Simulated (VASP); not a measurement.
# SiC (P6_3mc) in VASP: notebook

Aim: see how the results for SiC move with the level of theory and the settings. Levels: PBE-based screened hybrid with 30 % exact exchange, PBE. Tasks: single point.

Program: VASP 6.6.1. These are calculated values, not measurements. Logs are shortened: lines on timing, memory, paths and dates and some standing lists are left out, and cuts for length are marked.

## (1) The cell of the first run

Symmetry: P6_3mc, No. 186, hexagonal system. The conventional cell has a = 3.076 Å, b = 3.076 Å, c = 5.048 Å, α = 90.00°, β = 90.00°, γ = 120.00°. Si (site symmetry 3m) has 4 C at 1.87 to 1.94 Å within 2.5 Å. C (site symmetry 3m) has 4 Si at 1.87 to 1.94 Å within 2.5 Å.

## (2) Single point, PBE-based screened hybrid with 30 % exact exchange

Input file POSCAR:

```
SiC
1.0
    3.0760000000      0.0000000000      0.0000000000
   -1.5380000000      2.6638941420      0.0000000000
    0.0000000000      0.0000000000      5.0480000000
Si C
2 2
Direct
    0.6666666667      0.3333333333      0.5000000000
    0.3333333333      0.6666666667      0.0000000000
    0.6666666667      0.3333333333      0.8850000000
    0.3333333333      0.6666666667      0.3850000000
```

Input file INCAR.step1:

```
SYSTEM = SiC
ALGO     = Normal         ! electronic algorithm
EDIFF    = 1E-5           ! SCF threshold, eV
ENCUT    = 640            ! plane-wave cutoff, eV
GGA      = PE             ! functional
GGA_COMPAT= .FALSE.      
ISIF     = 2              ! what is computed and relaxed
ISMEAR   = -1             ! smearing method
KPAR     = 8            
LASPH    = .TRUE.         ! aspherical terms in the spheres
LCHARG   = .FALSE.        ! write CHGCAR
LREAL    = .FALSE.        ! projectors in reciprocal space
LWAVE    = .TRUE.         ! write WAVECAR
NBANDS   = 16             ! bands
NELM     = 120            ! most SCF steps
PREC     = Accurate       ! precision mode
SIGMA    = 0.05           ! smearing width, eV
```

Input file INCAR.step2:

```
SYSTEM = SiC
AEXX     = 0.3            ! exact-exchange fraction
ALGO     = Normal         ! electronic algorithm
EDIFF    = 1E-6           ! SCF threshold, eV
ENCUT    = 640            ! plane-wave cutoff, eV
GGA      = PE             ! functional
GGA_COMPAT= .FALSE.      
HFSCREEN = 0.2            ! screening, 1/A
ISIF     = 2              ! what is computed and relaxed
ISMEAR   = -1             ! smearing method
ISTART   = 1            
KPAR     = 8            
LASPH    = .TRUE.         ! aspherical terms in the spheres
LCHARG   = .FALSE.        ! write CHGCAR
LHFCALC  = .TRUE.         ! exact exchange
LREAL    = .FALSE.        ! projectors in reciprocal space
LWAVE    = .FALSE.        ! write WAVECAR
NBANDS   = 16             ! bands
NELM     = 120            ! most SCF steps
PREC     = Accurate       ! precision mode
PRECFOCK = Normal       
SIGMA    = 0.05           ! smearing width, eV
```

Input file KPOINTS:

```
k-points
0
G
  5 5 3
  0 0 0
```

Potentials or basis: VASP PAW PBE potentials, release 64 (Si, C).

Started as:

```
cat potpaw_PBE.64/Si/POTCAR potpaw_PBE.64/C/POTCAR > POTCAR
cp INCAR.step1 INCAR
mpirun -np 8 vasp_std > vasp.out
cp INCAR.step2 INCAR
mpirun -np 8 vasp_std > vasp.out
```

OUTCAR:

```text
SYSTEM = SiC
   AEXX = 0.3
   EDIFF = 1E-6
   ENCUT = 640
   GGA = PE
   HFSCREEN = 0.2
   ISIF = 2
   ISMEAR = -1
   ISTART = 1
   LASPH = .TRUE.
   LHFCALC = .TRUE.
   LREAL = .FALSE.
   NELM = 120
   PREC = Accurate
   PRECFOCK = Normal

 ion  position               nearest neighbor table
   1  0.667  0.333  0.500-   4 1.87   4 1.87   4 1.87   3 1.94   2 3.09   2 3.09   2 3.09   2 3.09
                             2 3.09   2 3.09
   2  0.333  0.667  0.000-   3 1.87   3 1.87   3 1.87   4 1.94   1 3.09   1 3.09   1 3.09   1 3.09
                             1 3.09   1 3.09
   3  0.667  0.333  0.885-   2 1.87   2 1.87   2 1.87   1 1.94
   4  0.333  0.667  0.385-   1 1.87   1 1.87   1 1.87   2 1.94

  LATTYP: Found a hexagonal cell.
 ALAT       =     3.0760000000
 C/A-ratio  =     1.6410923277

  Lattice vectors:

 A1 = (   3.0760000000,   0.0000000000,   0.0000000000)
 A2 = (  -1.5380000000,   2.6638941420,   0.0000000000)
 A3 = (   0.0000000000,   0.0000000000,   5.0480000000)

Analysis of symmetry for initial positions (statically):
=====================================================================
 Subroutine PRICEL returns:
 Original cell was already a primitive cell.

 Routine SETGRP: Setting up the symmetry group for a
 hexagonal supercell.

 Subroutine GETGRP returns: Found 12 space group operations
 (whereof  6 operations were pure point group operations)
 out of a pool of 24 trial point group operations.

The static configuration has the point symmetry C_3v.
 The point group associated with its full space group is C_6v.

Analysis of symmetry for dynamics (positions and initial velocities):
=====================================================================
 Subroutine PRICEL returns:
 Original cell was already a primitive cell.

 Routine SETGRP: Setting up the symmetry group for a
 hexagonal supercell.

 Subroutine GETGRP returns: Found 12 space group operations
 (whereof  6 operations were pure point group operations)
 out of a pool of 24 trial point group operations.

The dynamic configuration has the point symmetry C_3v.
 The point group associated with its full space group is C_6v.

 Subroutine INISYM returns: Found 12 space group operations
 (whereof  6 operations are pure point group operations),
 and found     1 'primitive' translations

----------------------------------------------------------------------------------------

                                     Primitive cell

  volume of cell :      41.3640

  direct lattice vectors                    reciprocal lattice vectors
     3.076000000  0.000000000  0.000000000     0.325097529  0.187695146  0.000000000
    -1.538000000  2.663894142  0.000000000     0.000000000  0.375390292  0.000000000
     0.000000000  0.000000000  5.048000000     0.000000000  0.000000000  0.198098257

  length of vectors
     3.076000000  3.076000000  5.048000000     0.375390292  0.375390292  0.198098257

  position of ions in fractional coordinates (direct lattice)
     0.666666667  0.333333333  0.500000000
     0.333333333  0.666666667  0.000000000
     0.666666667  0.333333333  0.885000000
     0.333333333  0.666666667  0.385000000

  ion indices of the primitive-cell ions
   primitive index   ion index
                 1           1
                 2           2
                 3           3
                 4           4

----------------------------------------------------------------------------------------

 KPOINTS: k-points

Automatic generation of k-mesh.
 Grid dimensions read from file:
 generate k-points for:    5    5    3

 Generating k-lattice:

  Cartesian coordinates                     Fractional coordinates (reciprocal lattice)
     0.065019506  0.037539029  0.000000000     0.200000000  0.000000000  0.000000000
     0.000000000  0.075078058  0.000000000     0.000000000  0.200000000  0.000000000
     0.000000000  0.000000000  0.066032752     0.000000000  0.000000000  0.333333333

  Length of vectors
     0.075078058  0.075078058  0.066032752

  Shift w.r.t. Gamma in fractional coordinates (k-lattice)
     0.000000000  0.000000000  0.000000000

 Subroutine IBZKPT returns following result:
 ===========================================

 Found     10 irreducible k-points:

 Following reciprocal coordinates:
            Coordinates               Weight
  0.000000  0.000000  0.000000      1.000000
  0.200000 -0.000000  0.000000      6.000000
  0.400000 -0.000000  0.000000      6.000000
  0.200000  0.200000  0.000000      6.000000
  0.400000  0.200000  0.000000      6.000000
  0.000000  0.000000  0.333333      2.000000
  0.200000 -0.000000  0.333333     12.000000
  0.400000 -0.000000  0.333333     12.000000
  0.200000  0.200000  0.333333     12.000000
  0.400000  0.200000  0.333333     12.000000
   k-points           NKPTS =     10   k-points in BZ     NKDIM =     75   number of bands    NBANDS=     16
   number of dos      NEDOS =    301   number of ions     NIONS =      4
   total plane-waves  NPLWV =  32928
   dimension x,y,z NGX =    28 NGY =   28 NGZ =   42
   dimension x,y,z NGXF=    56 NGYF=   56 NGZF=   84
   ions per type =               2   2
   NGX,Y,Z   is equivalent  to a cutoff of  15.13, 15.13, 13.83 a.u.
   NGXF,Y,Z  is equivalent  to a cutoff of  30.27, 30.27, 27.66 a.u.
 SYSTEM =  SiC
   PREC   = accura    normal or accurate (medium, high low for compatibility)
   ISTART =      1    job   : 0-new  1-cont  2-samecut
   ICHARG =      0    charge: 1-file 2-atom 10-const
   ISPIN  =      1    spin polarized calculation?
   LNONCOLLINEAR =      F non collinear calculations
   LSORBIT =      F    spin-orbit coupling
   LASPH  =      T    aspherical Exc in radial PAW
   ENCUT  =  640.0 eV  47.04 Ry    6.86 a.u.   6.35  6.35 10.41*2*pi/ulx,y,z
   NELM   =    120;   NELMIN=  2; NELMDL=  0     # of ELM steps
   EDIFF  = 0.1E-05   stopping-criterion for ELM
   LREAL  =      F    real-space projection
   EDIFFG = 0.1E-04   stopping-criterion for IOM
   NSW    =      0    number of steps for IOM
   IBRION =     -1    ionic relax: 0-MD 1-quasi-New 2-CG
   NFREE  =      0    steps in history (QN), initial steepest desc. (CG)
   ISIF   =      2    stress and relaxation
   ISYM   =      3    0-nonsym 1-usesym 2-fastsym
   POTIM  = 0.5000    time-step for ionic-motion
   TEBEG  =    0.0;   TEEND  =   0.0 temperature during run
   PSTRESS=    0.0 pullay stress
   NELECT =      16.0000    total number of electrons
   NUPDOWN=      -1.0000    fix difference up-down
   EMIN   =  10.00;   EMAX   =-10.00  energy-range for DOS
   EFERMI =   0.00;   METHOD = LEGACY
   ISMEAR =    -1;   SIGMA  =   0.05  broadening in eV -4-tet -1-fermi 0-gaus
   EFERMI_NEDOS =   21; number of points for ismear=-14 and -15
   IALGO  =     38    algorithm
   IMIX   =      1    mixing-type and parameters
     AMIX     =   0.40;   BMIX     =  1.00
     AMIX_MAG =   1.60;   BMIX_MAG =  1.00
  volume/ion in A,a.u.               =      10.34        69.78
  Fermi-wavevector in a.u.,A,eV,Ry     =   1.192817  2.254098 19.358549  1.422813
  Thomas-Fermi vector in A             =   2.328847
   LORBIT       =      0    0 simple, 1 ext, 2 COOP (PROOUT), +10 PAW based schemes
   GGA     = PE    functional components
   LHFCALC =     T    Hartree Fock is set to
   PRECFOCK=normal    Normal, Fast or Accurate (Low or Medium for compatibility)
   ENCUT4O =  -1.0   cutoff for four orbital integrals eV
   NKREDX  =     1    reduce k-point grid by
   NKREDY  =     1    reduce k-point grid by
   NKREDZ  =     1    reduce k-point grid by
   AEXX    =    0.3000 exact exchange contribution
   HFSCREEN=    0.2000 screening length (either q_TF or 0.3 A-1)
   HFSCREENC=   0.2000 screening length for correlation (either q_TF or 0.3 A-1)
   ENCUTFOCK=  -1.0 apply spherical cutoff to Coloumb kernel
   IVDW    =     0    specifies the selected vdW correction
   LEPSILON=     F    determine dielectric tensor
   LRPA    =     F    only Hartree local field effects (RPA)
 non-spin polarized calculation
  energy-cutoff  :      640.00
  volume of cell :       41.36
 maximum number of plane-waves:      1541
 NGX is ok and might be reduce to    28

 number of electron      16.0000000 magnetization

 Free energy of the ion-electron system (eV)
  ---------------------------------------------------
  ext. energy  EPLUGINS =         0.00000000
  ---------------------------------------------------
  free energy    TOTEN  =       -35.82819637 eV

  energy without entropy =      -35.82819637  energy(sigma->0) =      -35.82819637

 E-fermi :   8.7755     XC(G=0):  -8.9326

 val. band max:        7.7156996628   @ k =   0.0000   0.0000   0.0000
 cond. band min:      11.6996671736   @ k =   0.4000  -0.0000   0.0000
 fundamental gap:      3.9839675107
 Fermi energy:         8.7755236170

 k-point     1 :       0.0000    0.0000    0.0000
  band No.  band energies     occupation
      1      -9.9714      2.00000
      2      -6.1373      2.00000
      3      -2.0038      2.00000
      4       5.9314      2.00000
      5       5.9314      2.00000
      6       7.3824      2.00000
[... 8 lines left out ...]
     15      18.0892      0.00000
     16      21.0671      0.00000

 k-point     2 :       0.2000   -0.0000    0.0000
  band No.  band energies     occupation
      1      -9.2119      2.00000
      2      -5.5026      2.00000
      3      -1.2995      2.00000
      4       2.8432      2.00000
      5       4.9506      2.00000
      6       5.0456      2.00000
[... 8 lines left out ...]
     15      18.8681      0.00000
     16      19.4249      0.00000

 k-point     3 :       0.4000   -0.0000    0.0000
  band No.  band energies     occupation
      1      -7.1358      2.00000
      2      -4.4114      2.00000
      3      -1.1606      2.00000
      4       0.9476      2.00000
      5       1.4047      2.00000
      6       3.8703      2.00000
[... 8 lines left out ...]
     15      20.5329      0.00000
     16      21.5175      0.00000
[... 96 lines left out ...]
 k-point     9 :       0.2000    0.2000    0.3333
  band No.  band energies     occupation
      1      -7.2149      2.00000
      2      -5.7266      2.00000
      3       0.0492      2.00000
      4       1.3778      2.00000
      5       3.0598      2.00000
      6       3.1667      2.00000
[... 8 lines left out ...]
     15      18.8128      0.00000
     16      20.7421      0.00000

 k-point    10 :       0.4000    0.2000    0.3333
  band No.  band energies     occupation
      1      -5.4030      2.00000
      2      -4.7102      2.00000
      3      -1.4673      2.00000
      4      -0.7306      2.00000
      5       1.6739      2.00000
      6       3.0335      2.00000
[... 8 lines left out ...]
     15      21.6296      0.00000
     16      22.3136      0.00000

------------------------ aborting loop because EDIFF is reached ----------------------------------------

  FORCE on cell =-STRESS in cart. coord.  units (eV):
  Direction    XX          YY          ZZ          XY          YZ          ZX
  --------------------------------------------------------------------------------------
  -------------------------------------------------------------------------------------
  Total       -0.2377063     -0.2377063     -1.5104376      0.0000000     -0.0000000      0.0000000
  in kB       -9.2072209     -9.2072209    -58.5046976      0.0000000     -0.0000000      0.0000000
  external PRESSURE =     -25.6397131 kB  Pullay stress =       0.0000000 kB

 VOLUME and BASIS-vectors are now :
 -----------------------------------------------------------------------------
  energy-cutoff  :      640.00
  volume of cell :       41.36
      direct lattice vectors                 reciprocal lattice vectors
     3.076000000  0.000000000  0.000000000     0.325097529  0.187695146  0.000000000
    -1.538000000  2.663894142  0.000000000     0.000000000  0.375390292  0.000000000
     0.000000000  0.000000000  5.048000000     0.000000000  0.000000000  0.198098257

 POSITION                                       TOTAL-FORCE (eV/Angst)
 -----------------------------------------------------------------------------------
      1.53800      0.88796      2.52400        -0.000000     -0.000000      0.765297
     -0.00000      1.77593      0.00000        -0.000000      0.000000      0.765297
      1.53800      0.88796      4.46748         0.000000      0.000000     -0.765297
     -0.00000      1.77593      1.94348        -0.000000      0.000000     -0.765297
 -----------------------------------------------------------------------------------
    total drift:                                0.000000      0.000000     -0.000089

  FREE ENERGIE OF THE ION-ELECTRON SYSTEM (eV)
  ---------------------------------------------------
  free  energy   TOTEN  =       -35.8281963698 eV

  energy  without entropy=      -35.8281963698  energy(sigma->0) =      -35.82819637
```

Run time: 65 s. Hardware: 8 MPI ranks of Intel Xeon 6975P-C (Granite Rapids), shared host; peak memory 0.27 GiB.

What came out:

```
Free energy            : -35.8282 eV
Pressure               : -2.6 GPa
Largest force          : 0.765 eV/Å
Band gap on the k mesh : 3.98 eV (least direct gap 5.57 eV)
```

Forces in eV/Å, atoms in the order of the input:
```
Si   0.000  0.000  0.765
Si   0.000  0.000  0.765
C    0.000  0.000 -0.765
C    0.000  0.000 -0.765
```

Caveat: the k points lie up to 0.47 Å⁻¹ apart; the PAW data sets were made with another functional, which shifts forces and pressure a little. A k mesh can miss the band edges.

## (3) Single point, PBE

Input file INCAR:

```
SYSTEM = SiC
ALGO = Normal
EDIFF = 1E-6
ENCUT = 600
GGA = PE
GGA_COMPAT = .FALSE.
ISIF = 2
ISMEAR = 0
LASPH = .TRUE.
LCHARG = .TRUE.
LELF = .TRUE.
LREAL = .FALSE.
LVHAR = .TRUE.
LWAVE = .FALSE.
NBANDS = 16
NELM = 120
PREC = Accurate
SIGMA = 0.01
```

Input file KPOINTS:

```
k-points
0
G
  6 6 4
  0 0 0
```

POSCAR is that of step 2.

Potentials or basis: VASP PAW PBE potentials, release 64 (Si, C).

Started as:

```
cat potpaw_PBE.64/Si/POTCAR potpaw_PBE.64/C/POTCAR > POTCAR
mpirun -np 1 vasp_std > vasp.out
```

It took 21 s on 1 thread of Intel Xeon (Emerald Rapids), shared host; peak memory 0.17 GiB.

Results (log left out):

| Quantity | Value |
| --- | --- |
| Free energy | -30.0604 eV |
| Pressure | 3.5 GPa |
| Largest force | 0.745 eV/Å |
| Band gap on the k mesh | 2.32 eV (least direct gap 4.07 eV) |

Forces on the atoms (eV/Å):
```
Si   0.000  0.000  0.745
Si   0.000  0.000  0.745
C    0.000  0.000 -0.745
C    0.000  0.000 -0.745
```

Stress tensor (GPa, compression positive):
```
5.16 0.00 0.00
0.00 5.16 0.00
0.00 0.00 0.18
```

Levels at points of the mesh, in eV from the valence-band top:
| k point | band 5 | band 6 | band 7 | band 8 | band 9 | band 10 | band 11 | band 12 |
| --- | --- | --- | --- | --- | --- | --- | --- | --- |
| (0.00, 0.00, 0.00) | -1.56 | -0.28 | -0.28 | 0.00 | 4.62 | 6.02 | 6.50 | 6.50 |
| (0.50, 0.00, 0.00) | -5.43 | -3.54 | -3.26 | -1.49 | 2.59 | 4.19 | 6.74 | 7.20 |
| (0.00, 0.00, 0.50) | -0.97 | -0.97 | -0.97 | -0.97 | 5.71 | 5.71 | 7.17 | 7.17 |
| (0.50, 0.00, 0.50) | -2.69 | -2.69 | -2.34 | -2.34 | 3.16 | 3.16 | 4.99 | 4.99 |

Caveat: the cell stands under pressure. A k mesh can miss the band edges.
